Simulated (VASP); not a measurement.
# BiO5 (P-6m2) in VASP: relaxation of cell and atoms with PBE

Aim: the relaxation of cell and atoms of BiO5 with PBE.

Everything below comes from runs of VASP 6.6.1. Logs are shortened: lines on timing, memory, paths and dates and some standing lists are left out, and cuts for length are marked.

### Step 1. The cell of the first run

It takes space group P-6m2 (No. 187, hexagonal). The conventional cell has a = 3.893 Å, b = 3.893 Å, c = 5.676 Å, α = 90.00°, β = 90.00°, γ = 120.00°. Bi (site symmetry -6m2) has 5 O at 1.66 to 2.25 Å within 2.3 Å. Within 3.0 Å of O (site symmetry -6m2) lie 3 Bi at 2.25 Å and 8 O at 2.79 to 2.84 Å. O (site symmetry -6m2) has 11 O at 2.25 to 2.84 Å within 3.0 Å. O (site symmetry 3m) has 1 Bi at 1.66 Å within 2.2 Å. O (site symmetry -6m2) has 9 O at 2.25 to 2.54 Å within 3.0 Å.

The cell was generated, and may not be a known phase.

### Step 2. Relaxation of cell and atoms, PBE

INCAR

```
SYSTEM = BiO5
PREC = Accurate ; ENCUT = 1340
EDIFF = 1E-7 ; ISMEAR = 0
SIGMA = 0.2 ; LREAL = .False.
LASPH = .True. ; NELM = 120
ALGO = Normal ; ISIF = 3
LWAVE = .False. ; LCHARG = .False.
GGA = PE ; IBRION = 2
NSW = 36 ; EDIFFG = -0.08
GGA_COMPAT = .False. ; NELMIN = 4
```

KPOINTS

```
regular mesh
0
Gamma
  5 5 3
  0 0 0
```

POSCAR

```
BiO5
1.0
    3.8927236700      0.0000000000      0.0000000000
   -1.9463618300      3.3711975900      0.0000000000
    0.0000000000      0.0000000000      5.6764998300
Bi O
1 5
Direct
    0.6666666700      0.3333333300      0.5000000000
    0.0000000000      0.0000000000      0.5000000000
    0.0000000000      0.0000000000      0.0000000000
    0.6666666700      0.3333333300      0.2073418900
    0.6666666700      0.3333333300      0.7926581100
    0.3333333300      0.6666666700      0.0000000000
```

Potentials or basis: VASP PAW PBE potentials, release 64 (Bi_d, O_h).

On the command line:

```bash
cat potpaw_PBE.64/Bi_d/POTCAR potpaw_PBE.64/O_h/POTCAR > POTCAR
mpirun -np 1 vasp_std > vasp.out
```

OUTCAR:

```text
SYSTEM = BiO5
   PREC = Accurate
   ENCUT = 1340
   EDIFF = 1E-7
   ISMEAR = 0
   LREAL = .False.
   LASPH = .True.
   NELM = 120
   ISIF = 3
   GGA = PE
   IBRION = 2
   NSW = 36
   EDIFFG = -0.08
   NELMIN = 4

 ion  position               nearest neighbor table
   1  0.667  0.333  0.500-   4 1.66   5 1.66   2 2.25   2 2.25   2 2.25
   2  0.000  0.000  0.500-   1 2.25   1 2.25   1 2.25
   3  0.000  0.000  0.000-
   4  0.667  0.333  0.207-   1 1.66
   5  0.667  0.333  0.793-   1 1.66
   6  0.333  0.667  0.000-

  LATTYP: Found a hexagonal cell.
 ALAT       =     3.8927236700
 C/A-ratio  =     1.4582334404

  Lattice vectors:

 A1 = (   3.8927236700,   0.0000000000,   0.0000000000)
 A2 = (  -1.9463618300,   3.3711975900,   0.0000000000)
 A3 = (   0.0000000000,   0.0000000000,   5.6764998300)

Analysis of symmetry for initial positions (statically):
=====================================================================
 Subroutine PRICEL returns:
 Original cell was already a primitive cell.

 Routine SETGRP: Setting up the symmetry group for a
 hexagonal supercell.

 Subroutine GETGRP returns: Found 12 space group operations
 (whereof 12 operations were pure point group operations)
 out of a pool of 24 trial point group operations.

The static configuration has the point symmetry D_3h.

Analysis of symmetry for dynamics (positions and initial velocities):
=====================================================================
 Subroutine PRICEL returns:
 Original cell was already a primitive cell.

 Routine SETGRP: Setting up the symmetry group for a
 hexagonal supercell.

 Subroutine GETGRP returns: Found 12 space group operations
 (whereof 12 operations were pure point group operations)
 out of a pool of 24 trial point group operations.

The dynamic configuration has the point symmetry D_3h.

 Subroutine INISYM returns: Found 12 space group operations
 (whereof 12 operations are pure point group operations),
 and found     1 'primitive' translations

----------------------------------------------------------------------------------------

                                     Primitive cell

  volume of cell :      74.4935

  direct lattice vectors                    reciprocal lattice vectors
     3.892723670  0.000000000  0.000000000     0.256889542  0.148315246  0.000000000
    -1.946361830  3.371197590  0.000000000     0.000000000  0.296630492  0.000000000
     0.000000000  0.000000000  5.676499830     0.000000000  0.000000000  0.176164896

  length of vectors
     3.892723670  3.892723669  5.676499830     0.296630492  0.296630492  0.176164896

  position of ions in fractional coordinates (direct lattice)
     0.666666670  0.333333330  0.500000000
     0.000000000  0.000000000  0.500000000
     0.000000000  0.000000000  0.000000000
     0.666666670  0.333333330  0.207341890
     0.666666670  0.333333330  0.792658110
     0.333333330  0.666666670  0.000000000

  ion indices of the primitive-cell ions
   primitive index   ion index
                 1           1
                 2           2
                 3           3
                 4           4
                 5           5
                 6           6

----------------------------------------------------------------------------------------

 KPOINTS: regular mesh

Automatic generation of k-mesh.
 Grid dimensions read from file:
 generate k-points for:    5    5    3

 Generating k-lattice:

  Cartesian coordinates                     Fractional coordinates (reciprocal lattice)
     0.051377908  0.029663049  0.000000000     0.200000000 -0.000000000  0.000000000
     0.000000000  0.059326098  0.000000000     0.000000000  0.200000000  0.000000000
     0.000000000  0.000000000  0.058721632     0.000000000  0.000000000  0.333333333

  Length of vectors
     0.059326098  0.059326098  0.058721632

  Shift w.r.t. Gamma in fractional coordinates (k-lattice)
     0.000000000  0.000000000  0.000000000

 Subroutine IBZKPT returns following result:
 ===========================================

 Found     10 irreducible k-points:

 Following reciprocal coordinates:
            Coordinates               Weight
  0.000000  0.000000  0.000000      1.000000
  0.200000  0.000000  0.000000      6.000000
  0.400000  0.000000  0.000000      6.000000
  0.200000  0.200000  0.000000      6.000000
  0.400000  0.200000  0.000000      6.000000
  0.000000  0.000000  0.333333      2.000000
  0.200000  0.000000  0.333333     12.000000
  0.400000  0.000000  0.333333     12.000000
  0.200000  0.200000  0.333333     12.000000
  0.400000  0.200000  0.333333     12.000000
   k-points           NKPTS =     10   k-points in BZ     NKDIM =     10   number of bands    NBANDS=     27
   number of dos      NEDOS =    301   number of ions     NIONS =      6
   total plane-waves  NPLWV = 161280
   dimension x,y,z NGX =    48 NGY =   48 NGZ =   70
   dimension x,y,z NGXF=    96 NGYF=   96 NGZF=  140
   ions per type =               1   5
   NGX,Y,Z   is equivalent  to a cutoff of  20.50, 20.50, 20.50 a.u.
   NGXF,Y,Z  is equivalent  to a cutoff of  41.00, 41.00, 41.00 a.u.
 SYSTEM =  BiO5
   PREC   = accura    normal or accurate (medium, high low for compatibility)
   ISTART =      0    job   : 0-new  1-cont  2-samecut
   ICHARG =      2    charge: 1-file 2-atom 10-const
   ISPIN  =      1    spin polarized calculation?
   LNONCOLLINEAR =      F non collinear calculations
   LSORBIT =      F    spin-orbit coupling
   LASPH  =      T    aspherical Exc in radial PAW
   ENCUT  = 1340.0 eV  98.49 Ry    9.92 a.u.  11.62 11.62 16.94*2*pi/ulx,y,z
   NELM   =    120;   NELMIN=  4; NELMDL= -5     # of ELM steps
   EDIFF  = 0.1E-06   stopping-criterion for ELM
   LREAL  =      F    real-space projection
   EDIFFG = -.8E-01   stopping-criterion for IOM
   NSW    =     36    number of steps for IOM
   IBRION =      2    ionic relax: 0-MD 1-quasi-New 2-CG
   NFREE  =      1    steps in history (QN), initial steepest desc. (CG)
   ISIF   =      3    stress and relaxation
   ISYM   =      2    0-nonsym 1-usesym 2-fastsym
   POTIM  = 0.5000    time-step for ionic-motion
   TEBEG  =    0.0;   TEEND  =   0.0 temperature during run
   PSTRESS=    0.0 pullay stress
   NELECT =      45.0000    total number of electrons
   NUPDOWN=      -1.0000    fix difference up-down
   EMIN   =  10.00;   EMAX   =-10.00  energy-range for DOS
   EFERMI =   0.00;   METHOD = LEGACY
   ISMEAR =     0;   SIGMA  =   0.20  broadening in eV -4-tet -1-fermi 0-gaus
   EFERMI_NEDOS =   21; number of points for ismear=-14 and -15
   IALGO  =     38    algorithm
   IMIX   =      4    mixing-type and parameters
     AMIX     =   0.40;   BMIX     =  1.00
     AMIX_MAG =   1.60;   BMIX_MAG =  1.00
  volume/ion in A,a.u.               =      12.42        83.78
  Fermi-wavevector in a.u.,A,eV,Ry     =   1.383905  2.615201 26.057774  1.915192
  Thomas-Fermi vector in A             =   2.508459
   LORBIT       =      0    0 simple, 1 ext, 2 COOP (PROOUT), +10 PAW based schemes
   GGA     = PE    functional components
   LHFCALC =     F    Hartree Fock is set to
   AEXX    =    0.0000 exact exchange contribution
   IVDW    =     0    specifies the selected vdW correction
   LEPSILON=     F    determine dielectric tensor
   LRPA    =     F    only Hartree local field effects (RPA)
 conjugate gradient relaxation of ions
 non-spin polarized calculation
 Gauss-broadening in eV      SIGMA  =   0.20
  energy-cutoff  :     1340.00
  volume of cell :       74.49
 maximum number of plane-waves:      8326
 NGX is ok and might be reduce to    48

--------------------------------------- Ionic step        1  -------------------------------------------

 number of electron      45.0000003 magnetization

 Free energy of the ion-electron system (eV)
  ---------------------------------------------------
  ext. energy  EPLUGINS =         0.00000000
  ---------------------------------------------------
  free energy    TOTEN  =       -18.88261202 eV

  energy without entropy =      -18.71449685  energy(sigma->0) =      -18.79855444

 E-fermi :   3.0374     XC(G=0): -10.4331

 val. band max:        3.0009286881   @ k =   0.4000   0.0000   0.3333
 cond. band min:       3.0478470897   @ k =   0.4000   0.0000   0.0000
 fundamental gap:      0.0469184016
 Fermi energy:         3.0373661600

 k-point     1 :       0.0000    0.0000    0.0000
  band No.  band energies     occupation
      1     -22.5293      2.00000
      2     -19.2206      2.00000
      3     -19.2206      2.00000
      4     -19.2014      2.00000
      5     -19.2014      2.00000
      6     -15.7083      2.00000
[... 402 lines left out ...]
  FREE ENERGIE OF THE ION-ELECTRON SYSTEM (eV)
  ---------------------------------------------------
  free  energy   TOTEN  =       -22.1259427866 eV

  energy  without entropy=      -21.9506287324  energy(sigma->0) =      -22.03828576

[... ionic steps 4 to 20 ...]

--------------------------------------- Ionic step       21  -------------------------------------------

 number of electron      44.9999996 magnetization

------------------------ aborting loop because EDIFF is reached ----------------------------------------

  FORCE on cell =-STRESS in cart. coord.  units (eV):
  Direction    XX          YY          ZZ          XY          YZ          ZX
  --------------------------------------------------------------------------------------
  -------------------------------------------------------------------------------------
  Total       -0.2303933     -0.2303933     -0.9594911     -0.0000000      0.0000000     -0.0000000
  in kB       -4.4671417     -4.4671417    -18.6037647     -0.0000000      0.0000000     -0.0000000
  external PRESSURE =      -9.1793494 kB  Pullay stress =       0.0000000 kB
[... 65 lines left out ...]
  energy  without entropy=      -23.9135150666  energy(sigma->0) =      -23.97259141

--------------------------------------- Ionic step       23  -------------------------------------------

 number of electron      44.9999997 magnetization

 Free energy of the ion-electron system (eV)
  ---------------------------------------------------
  ext. energy  EPLUGINS =         0.00000000
  ---------------------------------------------------
  free energy    TOTEN  =       -24.04753789 eV

  energy without entropy =      -23.93417488  energy(sigma->0) =      -23.99085638

 E-fermi :   3.8264     XC(G=0):  -9.9228

 val. band max:        3.8160254243   @ k =   0.2000   0.2000   0.0000
 cond. band min:       3.8330944255   @ k =   0.2000   0.0000   0.3333
 fundamental gap:      0.0170690012
 Fermi energy:         3.8264322595

 k-point     1 :       0.0000    0.0000    0.0000
  band No.  band energies     occupation
      1     -22.1111      2.00000
      2     -20.2190      2.00000
      3     -20.0535      2.00000
      4     -20.0535      2.00000
      5     -19.9750      2.00000
      6     -19.9750      2.00000
[... 322 lines left out ...]
  FREE ENERGIE OF THE ION-ELECTRON SYSTEM (eV)
  ---------------------------------------------------
  free  energy   TOTEN  =       -24.0475378854 eV

  energy  without entropy=      -23.9341748783  energy(sigma->0) =      -23.99085638

 reached required accuracy - stopping structural energy minimisation
```

Run time: 33 min. Hardware: 1 thread of Intel Xeon Platinum 8375C at 2.90GHz (Ice Lake), shared host; peak memory 0.49 GiB.

Results:

```
Free energy                           : -24.0475 eV
Relaxed volume                        : 13.82 Å³/atom
Relaxed cell                          : a = 3.963 Å, b = 3.963 Å, c = 6.100 Å, α = 90.00°, β = 90.00°, γ = 120.00°
Space group after relaxing (to 0.1 Å) : P-6m2 (No. 187)
Pressure after relaxing               : 0.0 GPa
Largest force after relaxing          : 0.074 eV/Å
Band gap on the k mesh                : zero (an odd number of electrons rules out a gap without spin polarisation)
```

Forces in eV/Å, atoms in the order of the input:
```
Bi   0.000  0.000  0.000
O    0.000  0.000  0.000
O    0.000  0.000  0.000
O    0.000  0.000 -0.074
O    0.000  0.000  0.074
O    0.000  0.000  0.000
```

Final structure:
```
Bi O
1.0
     3.96251    0.00000    0.00000
    -1.98125    3.43163    0.00000
     0.00000    0.00000    6.10000
Bi O
1 5
Direct
  0.66667 0.33333 0.50000
  0.00000 0.00000 0.50000
  0.00000 0.00000 0.00000
  0.66667 0.33333 0.10182
  0.66667 0.33333 0.89818
  0.33333 0.66667 0.00000
```

Caveat: the k points lie up to 0.37 Å⁻¹ apart in the final cell, too coarse for converged energies and pressures of a metal; spin-orbit coupling is left out, which moves the levels of the heavy elements; an odd number of electrons without spin polarisation forces a metal; a magnetic or distorted state may lie lower; the relaxation stopped at a loose force limit of 0.08 eV/Å, so its end isn't a converged minimum.
